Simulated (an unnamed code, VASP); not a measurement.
**One calculation of AlN, two programs**

The input INCAR:

```
ALGO     = Normal         # electronic algorithm
DIPOL    = 0.5 0.5 0.380
EDIFF    = 1E-6           # SCF threshold, eV
ENCUT    = 520            # plane-wave cutoff, eV
GGA      = PE             # functional
GGA_COMPAT= F            
IDIPOL   = 3            
ISIF     = 2              # what is computed and relaxed
ISMEAR   = 0              # smearing method
IVDW     = 12             # dispersion correction
LASPH    = T              # aspherical terms in the spheres
LCHARG   = F              # write CHGCAR
LDIPOL   = T            
LREAL    = F              # projectors in reciprocal space
LWAVE    = F              # write WAVECAR
NBANDS   = 16             # bands
NELM     = 120            # most SCF steps
NELMDL   = -8           
PREC     = Accurate       # precision mode
SIGMA    = 0.05           # smearing width, eV
```

File KPOINTS:

```
k-points
0
Gamma
  9 9 1
```

The input POSCAR:

```
AlN
1.0
    3.1210850460      0.0000000000      0.0000000000
   -1.5605425230      2.7029389372      0.0000000000
    0.0000000000      0.0000000000     17.5000000000
Al N
2 2
Direct
    0.3333333333      0.6666666667      0.2571428571
    0.6666666667      0.6666666667      0.5028571429
    0.6666666667      0.3333333333      0.2571428571
    1.0000000000      0.3333333333      0.5028571429
```

Input for the unnamed code:

```yaml
crystal:
  lattice:
    - [3.121085046, 0.0, 0.0]
    - [-1.560542523, 2.7029389372, 0.0]
    - [0.0, 0.0, 17.5]
  atoms:
    - { symbol: Al, position: [0.3333333333, 0.6666666667, 0.2571428571] }
    - { symbol: "N", position: [0.6666666667, 0.3333333333, 0.2571428571] }
    - { symbol: Al, position: [0.6666666667, 0.6666666667, 0.5028571429] }
    - { symbol: "N", position: [1.0, 0.3333333333, 0.5028571429] }
basis:
  ecutwfc: 420
kpoints:
  mp_grid: { grid: [9, 9, 1] }
hamiltonian:
  xc: pbe
  pseudopotentials: { kind: paw, paw: { folder: soft_1 } }
  dispersion: d3bj
scf:
  occupations: { method: gaussian, width: 0.05 }
output:
  forces: true
  eigenvalues: true
efield:
  axis: 3
  dipole_correction: true
  ramp_width: 0.04
```

Alike in both runs: task single point; functional PBE; dispersion D3(BJ); k mesh 9 × 9 × 1; occupations gaussian, width 0.05 eV; no spin polarisation.

|  | VASP | unnamed code |
| --- | --- | --- |
| version | VASP 6.6.1 | unnamed code |
| potentials or method | VASP PAW PBE potentials, release 64 (Al, N), cutoff 520 eV | scalar-relativistic, plane waves, PAW |
| valence electrons in the cell | 16 | 16 |

|  | VASP | unnamed code | unnamed code less VASP |
| --- | --- | --- | --- |
| gap on the k mesh at the Fermi level (eV) | 2.49 | 2.48 | -0.001 |
| least direct gap on the mesh (eV) | 3.24 | 3.24 | -0.004 |
| rms of the force components (eV/Å) | 0.036 | 0.036 | 0.0000 |

Cost of the runs:

- unnamed code: 10 s of wall time on 1 thread of an Arm Neoverse V1, started by `dft run input.yaml --threads 1 --pin off --max-ram 3072MiB --backend cpu --events-out ev --progress --plain --runs-dir out`.

Each time is that of a single run on a shared host, so it is rough. A run may also have computed things that aren't shown. The unnamed code was a development build.
